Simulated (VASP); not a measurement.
Crystal: HfC2.

```
Hf C
1.0
     0.00000    2.57045    2.57045
     2.57045    0.00000    2.57045
     2.57045    2.57045    0.00000
Hf C
1 2
Direct
  0.00000 0.00000 0.00000
  0.25000 0.25000 0.25000
  0.75000 0.75000 0.75000
```

Base run:

* Program: VASP 6.6.1
* Functional: PBE
* Potentials or basis: VASP PAW PBE potentials, release 64 (Hf_pv, C)
* Cutoff: 600 eV
* k mesh: 6 × 6 × 6, shifted
* Occupations: gaussian, width 0.2852 eV
* Spin: no spin polarisation

Its results: band gap on the k mesh zero (bands 9 and 10 overlap by 1.95 eV); pressure 19.7 GPa.

The run is repeated on the same cell with these changes: k mesh from 6 × 6 × 6, shifted to 6 × 6 × 6, through Γ; further incar settings from ALGO = Normal; EDIFF = 1e-06; NBANDS = 16; ISYM = 0 to ALGO = Normal; EDIFF = 1e-06; NBANDS = 16. What comes out?

Band gap on the k mesh zero (bands 9 and 10 overlap by 2.39 eV); pressure 20.6 GPa.

Caveats: the cell stands under pressure; so wide a smearing shifts energies and pressures; spin-orbit coupling is left out, which moves the levels of the heavy elements.

Of two timed runs behind this (PBE single point; inputs of 3 atoms), the shorter took 20 s of wall time and the longer 5.1 min, on one MPI rank of Intel Xeon (Emerald Rapids) or Intel Xeon 8481C. Launch command: `mpirun -np 1 vasp_std > vasp.out`. The hosts were shared with other jobs.
